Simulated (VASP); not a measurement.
# Zr2Pb3C3 (Cmmm) in VASP: further runs

Zr2Pb3C3 is run at these levels: PBE; tasks: single point, relaxation of cell and atoms.

All numbers are computed with VASP 6.6.1; they aren't measurements. Logs are shortened: lines on timing, memory, paths and dates and some standing lists are left out, and cuts for length are marked.

## (1) The cell of the first run

Symmetry: Cmmm, No. 65, orthorhombic system. The conventional cell has a = 5.590 Å, b = 10.563 Å, c = 7.950 Å, α = 90.00°, β = 90.00°, γ = 90.00°. Within 2.9 Å of Zr (site symmetry mm2) lie 2 C at 2.17 Å. Pb (site symmetry mmm) has 6 Pb at 3.36 to 3.42 Å and 4 Zr at 3.68 Å and 6 C at 3.97 to 4.19 Å within 4.4 Å. Within 4.0 Å of Pb (site symmetry m2m) lie 2 Zr at 3.03 Å and 6 Pb at 3.20 to 3.72 Å. Within 1.8 Å of C (site symmetry 2mm) lie 1 C at 1.31 Å. Within 1.8 Å of C (site symmetry mmm) lie 2 C at 1.31 Å.

The cell was generated, and may not be a known phase.

## (2) Single point, PBE

INCAR reads:

```
SYSTEM = Zr2Pb3C3
PREC = Accurate ; ENCUT = 520
EDIFF = 1E-6 ; ISMEAR = 0
SIGMA = 0.2 ; LREAL = .False.
LASPH = .True. ; NELM = 80
ALGO = Normal ; ISIF = 2
LWAVE = .False. ; LCHARG = .False.
GGA = PE ; NBANDS = 49
```

KPOINTS reads:

```
Automatic mesh
0
Gamma
  4 4 2
  0 0 0
```

POSCAR reads:

```
Zr2Pb3C3
1.0
    2.7948307816     -5.2812684683      0.0000000000
    2.7948307816      5.2812684683      0.0000000000
    0.0000000000      0.0000000000      7.9496187165
Zr Pb C
2 3 3
Direct
    0.0000000000      0.0000000000      0.6988800097
    0.0000000000      0.0000000000      0.3011199903
    0.5000000000      0.5000000000      0.0000000000
    0.1762290053      0.8237709947      0.0000000000
    0.8237709947      0.1762290053      0.0000000000
    0.7349425950      0.7349425950      0.5000000000
    0.2650574050      0.2650574050      0.5000000000
    0.5000000000      0.5000000000      0.5000000000
```

Potentials or basis: VASP PAW PBE potentials, release 64 (Zr_sv, Pb_d, C).

The run is started by

```console
cat potpaw_PBE.64/Zr_sv/POTCAR potpaw_PBE.64/Pb_d/POTCAR potpaw_PBE.64/C/POTCAR > POTCAR
mpirun -np 1 vasp_std > vasp.out
```

OUTCAR:

```text
SYSTEM = Zr2Pb3C3
   PREC = Accurate
   ENCUT = 520
   EDIFF = 1E-6
   ISMEAR = 0
   LREAL = .False.
   LASPH = .True.
   NELM = 80
   ISIF = 2
   GGA = PE

 ion  position               nearest neighbor table
   1  0.000  0.000  0.699-   6 2.17   7 2.17   4 3.03   5 3.03   2 3.16   3 3.68   3 3.68
   2  0.000  0.000  0.301-   6 2.17   7 2.17   4 3.03   5 3.03   1 3.16   3 3.68   3 3.68
   3  0.500  0.500  0.000-   4 3.36   5 3.36   4 3.36   5 3.36   4 3.42   5 3.42   1 3.68   2 3.68
                             1 3.68   2 3.68
   4  0.176  0.824  0.000-   1 3.03   2 3.03   5 3.20   5 3.20   3 3.36   3 3.36   3 3.42   5 3.72

   5  0.824  0.176  0.000-   1 3.03   2 3.03   4 3.20   4 3.20   3 3.36   3 3.36   3 3.42   4 3.72

   6  0.735  0.735  0.500-   8 1.31   2 2.17   1 2.17
   7  0.265  0.265  0.500-   8 1.31   2 2.17   1 2.17
   8  0.500  0.500  0.500-   6 1.31   7 1.31

  LATTYP: Found a base centered orthorhombic cell.
 ALAT       =     5.5896615632
 B/A-ratio  =     1.8896558973
 C/A-ratio  =     1.4222003652

  Lattice vectors:

 A1 = (   2.7948307816,  -5.2812684683,   0.0000000000)
 A2 = (   2.7948307816,   5.2812684683,   0.0000000000)
 A3 = (   0.0000000000,   0.0000000000,   7.9496187165)

Analysis of symmetry for initial positions (statically):
=====================================================================
 Subroutine PRICEL returns:
 Original cell was already a primitive cell.

 Routine SETGRP: Setting up the symmetry group for a
 base centered orthorhombic supercell.

 Subroutine GETGRP returns: Found  8 space group operations
 (whereof  8 operations were pure point group operations)
 out of a pool of  8 trial point group operations.

The static configuration has the point symmetry D_2h.

Analysis of symmetry for dynamics (positions and initial velocities):
=====================================================================
 Subroutine PRICEL returns:
 Original cell was already a primitive cell.

 Routine SETGRP: Setting up the symmetry group for a
 base centered orthorhombic supercell.

 Subroutine GETGRP returns: Found  8 space group operations
 (whereof  8 operations were pure point group operations)
 out of a pool of  8 trial point group operations.

The dynamic configuration has the point symmetry D_2h.

 Subroutine INISYM returns: Found  8 space group operations
 (whereof  8 operations are pure point group operations),
 and found     1 'primitive' translations

[... 94 lines left out ...]
   NELM   =     80;   NELMIN=  2; NELMDL= -5     # of ELM steps
   EDIFF  = 0.1E-05   stopping-criterion for ELM
   LREAL  =      F    real-space projection
[... 7 lines left out ...]
   TEBEG  =    0.0;   TEEND  =   0.0 temperature during run
   PSTRESS=    0.0 pullay stress
   NELECT =      78.0000    total number of electrons
   NUPDOWN=      -1.0000    fix difference up-down
   EMIN   =  10.00;   EMAX   =-10.00  energy-range for DOS
   EFERMI =   0.00;   METHOD = LEGACY
   ISMEAR =     0;   SIGMA  =   0.20  broadening in eV -4-tet -1-fermi 0-gaus
   EFERMI_NEDOS =   21; number of points for ismear=-14 and -15
   IALGO  =     38    algorithm
   IMIX   =      4    mixing-type and parameters
     AMIX     =   0.40;   BMIX     =  1.00
     AMIX_MAG =   1.60;   BMIX_MAG =  1.00
  volume/ion in A,a.u.               =      29.33       197.96
  Fermi-wavevector in a.u.,A,eV,Ry     =   1.134009  2.142966 17.496759  1.285975
  Thomas-Fermi vector in A             =   2.270712
   LORBIT       =      0    0 simple, 1 ext, 2 COOP (PROOUT), +10 PAW based schemes
   GGA     = PE    functional components
   LHFCALC =     F    Hartree Fock is set to
   AEXX    =    0.0000 exact exchange contribution
   IVDW    =     0    specifies the selected vdW correction
   LEPSILON=     F    determine dielectric tensor
   LRPA    =     F    only Hartree local field effects (RPA)
 non-spin polarized calculation
 Gauss-broadening in eV      SIGMA  =   0.20
  energy-cutoff  :      520.00
  volume of cell :      234.68
 maximum number of plane-waves:      6358
 NGX is ok and might be reduce to    48

 number of electron      78.0000008 magnetization

 Free energy of the ion-electron system (eV)
  ---------------------------------------------------
  ext. energy  EPLUGINS =         0.00000000
  ---------------------------------------------------
  free energy    TOTEN  =       -51.29328655 eV

  energy without entropy =      -51.19013518  energy(sigma->0) =      -51.24171086

 E-fermi :   3.9469     XC(G=0):  -8.3887

 val. band max:        3.9049988626   @ k =   0.5000   0.5000   0.0000
 cond. band min:       3.9561458130   @ k =  -0.2500   0.2500   0.5000
 fundamental gap:      0.0511469504
 Fermi energy:         3.9469257999

 k-point     1 :       0.0000    0.0000    0.0000
  band No.  band energies     occupation
      1     -45.7133      2.00000
      2     -45.6831      2.00000
      3     -23.9044      2.00000
      4     -23.8322      2.00000
      5     -23.7991      2.00000
      6     -23.7857      2.00000
[... 717 lines left out ...]
     48       6.4633      0.00000
     49       6.8846      0.00000

------------------------ aborting loop because EDIFF is reached ----------------------------------------

  FORCE on cell =-STRESS in cart. coord.  units (eV):
  Direction    XX          YY          ZZ          XY          YZ          ZX
  --------------------------------------------------------------------------------------
  -------------------------------------------------------------------------------------
  Total       -0.3396534      0.7937627     -0.1894551     -0.0000000      0.0000000      0.0000000
  in kB       -2.3188702      5.4191508     -1.2934417     -0.0000000      0.0000000      0.0000000
  external PRESSURE =       0.6022796 kB  Pullay stress =       0.0000000 kB

 VOLUME and BASIS-vectors are now :
 -----------------------------------------------------------------------------
  energy-cutoff  :      520.00
  volume of cell :      234.68
      direct lattice vectors                 reciprocal lattice vectors
     2.794830782 -5.281268468  0.000000000     0.178901708 -0.094674225  0.000000000
     2.794830782  5.281268468  0.000000000     0.178901708  0.094674225  0.000000000
     0.000000000  0.000000000  7.949618716     0.000000000  0.000000000  0.125792197

 POSITION                                       TOTAL-FORCE (eV/Angst)
 -----------------------------------------------------------------------------------
      0.00000      0.00000      5.55583         0.000000      0.000000      0.040053
      0.00000      0.00000      2.39379         0.000000      0.000000     -0.040053
      2.79483      0.00000      0.00000        -0.000000      0.000000      0.000000
      2.79483      3.41984      0.00000         0.000000     -0.038720     -0.000000
      2.79483     -3.41984      0.00000         0.000000      0.038720      0.000000
      4.10808      0.00000      3.97481        -0.016043      0.000000     -0.000000
      1.48158      0.00000      3.97481         0.016043      0.000000      0.000000
      2.79483      0.00000      3.97481         0.000000      0.000000      0.000000
 -----------------------------------------------------------------------------------
    total drift:                                0.000000     -0.000000      0.000000

  FREE ENERGIE OF THE ION-ELECTRON SYSTEM (eV)
  ---------------------------------------------------
  free  energy   TOTEN  =       -51.2932865464 eV

  energy  without entropy=      -51.1901351825  energy(sigma->0) =      -51.24171086
```

It took 5.8 min on 1 thread of Intel Xeon 6975P-C (Granite Rapids), shared host; peak memory 0.44 GiB.

What came out:

| Property | Result |
| --- | --- |
| Free energy | -51.2933 eV |
| Pressure | 0.1 GPa |
| Largest force | 0.040 eV/Å |
| Band gap on the k mesh | zero (bands 39 and 40 overlap by 0.87 eV) |

Forces on the atoms (eV/Å):
```
Zr   0.000  0.000  0.040
Zr   0.000  0.000 -0.040
Pb   0.000  0.000  0.000
Pb   0.000 -0.039  0.000
Pb   0.000  0.039  0.000
C   -0.016  0.000  0.000
C    0.016  0.000  0.000
C    0.000  0.000  0.000
```

Caveat: the k points lie up to 0.40 Å⁻¹ apart, too coarse for converged energies and pressures of a metal; spin-orbit coupling is left out, which moves the levels of the heavy elements.

## (3) Relaxation of cell and atoms, PBE

This run uses another cell than the first one, of 21.52 Å³/atom.

INCAR reads:

```
PREC = Accurate ; ENCUT = 600
EDIFF = 1E-6 ; ISMEAR = 0
SIGMA = 0.2 ; LREAL = False
LASPH = True ; NELM = 80
ALGO = Normal ; ISIF = 3
LWAVE = False ; LCHARG = False
GGA = PE ; IBRION = 2
NSW = 36 ; EDIFFG = -0.08
```

KPOINTS reads:

```
regular mesh
0
Gamma
  4 4 2
```

POSCAR reads:

```
Zr2Pb3C3
1.0
    3.2794599400     -3.4671301700      0.0000000000
    3.2794599400      3.4671301700      0.0000000000
    0.0000000000      0.0000000000      7.5712123600
Zr Pb C
2 3 3
Direct
    0.0000000000      0.0000000000      0.6543463200
    0.0000000000      0.0000000000      0.3456536800
    0.5000000000      0.5000000000      0.0000000000
    0.1817936300      0.8182063700      0.0000000000
    0.8182063700      0.1817936300      0.0000000000
    0.7826543600      0.7826543600      0.5000000000
    0.2173456400      0.2173456400      0.5000000000
    0.5000000000      0.5000000000      0.5000000000
```

Potentials or basis: VASP PAW PBE potentials, release 64 (Zr_sv, Pb_d, C).

The run is started by

```console
cat potpaw_PBE.64/Zr_sv/POTCAR potpaw_PBE.64/Pb_d/POTCAR potpaw_PBE.64/C/POTCAR > POTCAR
mpirun -np 1 vasp_std > vasp.out
```

Run time: 45 min. Hardware: 1 thread of Intel Xeon 6975P-C (Granite Rapids), shared host; peak memory 0.37 GiB.

It converged, with:

* Free energy: -51.0526 eV
* Relaxed volume: 28.69 Å³/atom
* Relaxed cell: a = 5.802 Å, b = 5.802 Å, c = 8.043 Å, α = 90.00°, β = 90.00°, γ = 122.05°
* Space group after relaxing (to 0.1 Å): Cmmm (No. 65)
* Energy gained by relaxing: 2509.3 meV/atom
* Ionic steps: 22
* Pressure after relaxing: 0.0 GPa
* Largest force after relaxing: 0.070 eV/Å
* Band gap on the k mesh: zero (bands 39 and 40 overlap by 1.08 eV)

Forces on the atoms (eV/Å):
```
Zr   0.000  0.000  0.012
Zr   0.000  0.000 -0.012
Pb   0.000  0.000  0.000
Pb   0.000 -0.070  0.000
Pb   0.000  0.070  0.000
C   -0.058  0.000  0.000
C    0.058  0.000  0.000
C    0.000  0.000  0.000
```

Stress tensor (GPa, compression positive):
```
-0.03  0.00  0.00
 0.00  0.02  0.00
 0.00  0.00  0.10
```

The path:
```csv
step,energy change (eV),largest force (eV/Å),pressure (GPa),volume (Å³)
1,0.0000,13.2761,43.04,172.17
2,-10.0996,5.3340,-3.90,351.09
3,-13.1181,6.7870,-4.56,245.01
4,-11.4130,39.3391,11.93,242.94
5,-18.6405,2.6521,-4.29,246.23
6,-18.6692,3.3555,-3.97,246.17
7,-18.6796,4.0565,-3.66,246.11
8,-19.7657,2.8171,1.00,226.17
9,-19.8759,1.0958,-0.71,230.46
10,-19.8341,2.5152,3.36,224.19
11,-19.9476,0.6619,0.96,227.65
12,-20.0072,0.4296,0.22,230.26
13,-20.0356,0.5542,-0.67,233.61
14,-20.0458,1.1052,-0.67,232.18
15,-20.0539,0.4559,-0.68,232.76
16,-20.0622,0.2566,0.71,228.55
17,-20.0656,0.2153,0.21,230.02
18,-20.0715,0.1053,0.07,229.94
19,-20.0720,0.1803,0.03,229.92
20,-20.0714,0.3817,-0.28,230.02
21,-20.0733,0.0943,-0.11,229.96
22,-20.0746,0.0703,0.03,229.52
```

Final structure:
```
CELL_PARAMETERS angstrom
2.81104 -5.07598 0.00000
2.81104 5.07598 0.00000
0.00000 0.00000 8.04284
ATOMIC_POSITIONS crystal
Zr 0.00000 0.00000 0.69507
Zr 0.00000 0.00000 0.30493
Pb 0.50000 0.50000 0.00000
Pb 0.17336 0.82664 0.00000
Pb 0.82664 0.17336 0.00000
C 0.73385 0.73385 0.50000
C 0.26615 0.26615 0.50000
C 0.50000 0.50000 0.50000
```

Levels at points of the mesh, in eV from the Fermi level:
| k point | band 35 | band 36 | band 37 | band 38 | band 39 | band 40 | band 41 | band 42 | band 43 | band 44 |
| --- | --- | --- | --- | --- | --- | --- | --- | --- | --- | --- |
| (0.00, 0.00, 0.00) | -2.03 | -1.92 | -1.68 | -1.58 | -1.06 | -0.31 | 0.10 | 0.41 | 0.64 | 0.75 |
| (0.50, 0.00, 0.00) | -2.18 | -1.45 | -1.37 | -0.57 | 0.15 | 0.39 | 0.68 | 0.80 | 0.80 | 1.43 |
| (0.50, 0.50, 0.00) | -1.76 | -1.46 | -1.07 | -0.29 | -0.07 | 0.41 | 0.77 | 1.03 | 1.57 | 1.57 |
| (0.00, 0.00, 0.50) | -1.99 | -1.68 | -1.64 | -1.54 | -1.40 | -0.81 | -0.25 | 0.47 | 0.88 | 1.33 |
| (0.50, 0.00, 0.50) | -2.28 | -1.46 | -1.25 | -0.06 | 0.28 | 0.40 | 0.63 | 0.75 | 0.91 | 0.94 |
| (0.50, 0.50, 0.50) | -1.92 | -1.43 | -1.19 | -0.50 | 0.26 | 0.33 | 0.65 | 0.80 | 0.85 | 1.52 |

Caveat: the k points lie up to 0.39 Å⁻¹ apart in the final cell, too coarse for converged energies and pressures of a metal; the volume moved by over 15 % at a fixed basis, so the end points are rough; spin-orbit coupling is left out, which moves the levels of the heavy elements; the relaxation stopped at a loose force limit of 0.08 eV/Å, so its end isn't a converged minimum.

The gap in the log of VASP goes by the Fermi energy; the results here count the filled bands.